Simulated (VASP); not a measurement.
## Ir3Cl: single point with PBE

The system is Ir3Cl.

```xyz
4
Lattice="3.9347 0.0000 0.0000 0.0000 3.9347 0.0000 0.0000 0.0000 3.9347" Properties=species:S:1:pos:R:3 pbc="T T T"
Ir    0.0000    1.9674    1.9674
Ir    1.9674    0.0000    1.9674
Ir    1.9674    1.9674    0.0000
Cl    0.0000    0.0000    0.0000
```

```
Program             : VASP 6.6.1
Task                : single point
Functional          : PBE
Potentials or basis : VASP PAW PBE potentials, release 64 (Ir, Cl)
Cutoff              : 500 eV
k mesh              : 4 × 4 × 4
Occupations         : gaussian, width 0.1 eV
Spin                : no spin polarisation
```

```yaml
Pressure: 0.4 GPa
Band_gap_on_the_k_mesh: zero (bands 17 and 18 overlap by 1.30 eV)
```

Levels at points of the mesh, in eV from the Fermi level:
| k point | band 15 | band 16 | band 17 | band 18 | band 19 | band 20 |
| --- | --- | --- | --- | --- | --- | --- |
| (0.00, 0.00, 0.00) | 0.13 | 0.13 | 1.27 | 1.80 | 1.80 | 1.80 |
| (0.50, 0.00, 0.00) | -1.72 | -0.99 | 0.17 | 0.17 | 0.32 | 1.63 |
| (0.50, 0.50, 0.00) | -1.64 | -0.72 | -0.46 | 0.38 | 0.38 | 0.53 |
| (0.50, 0.50, 0.50) | -0.75 | -0.75 | -0.14 | 1.29 | 1.29 | 1.29 |

Wall time 28 s on 1 thread of Intel(R) Xeon(R) Processor (Emerald Rapids) (shared host), peak memory 0.17 GiB.

Caveat: the k points lie up to 0.40 Å⁻¹ apart, too coarse for converged energies and pressures of a metal; spin-orbit coupling is left out, which moves the levels of the heavy elements.
